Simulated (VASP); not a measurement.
A run of VASP 6.6.1 is set up as follows.

Contents of INCAR:

```
  ALGO = Normal
  EDIFF = 1E-6
  ENCUT = 600
  GGA = PS
  GGA_COMPAT = False
  ISIF = 2
  ISMEAR = 0
  IVDW = 12
  LASPH = True
  LCHARG = True
  LELF = True
  LREAL = False
  LVHAR = True
  LWAVE = False
  NBANDS = 11
  NELM = 120
  PREC = Accurate
  SIGMA = 0.02
```

File KPOINTS:

```
k-points
0
Gamma
  8 8 8
```

Contents of POSCAR:

```
MgSe
1.0
    0.0000000000      2.9360813243      2.9360813243
    2.9360813243      0.0000000000      2.9360813243
    2.9360813243      2.9360813243      0.0000000000
Mg Se
1 1
Direct
    0.0000000000      0.0000000000      0.0000000000
    0.2500000000      0.2500000000      0.2500000000
```

Potentials or basis: VASP PAW PBE potentials, release 64 (Mg, Se).

The run is started by

```console
$ cat potpaw_PBE.64/Mg/POTCAR potpaw_PBE.64/Se/POTCAR > POTCAR
$ mpirun -np 1 vasp_std > vasp.out
```

**Question.** What does it give for the pressure?

**Answer.** 0.0 GPa.

**Question.** Predict the dispersion energy per atom.

**Answer.** -0.266 eV.

**Question.** What does it give for the band gap on the k mesh?

**Answer.** 2.66 eV, direct.

Caveat: the PAW data sets were made with another functional, which shifts forces and pressure a little.

Timing: the PBEsol+D3(BJ) single point behind this (2 atoms in its input) took 16 s of wall time on one MPI rank of Intel Xeon Platinum 8559C (Emerald Rapids). The host was shared with other jobs, which can slow a run.
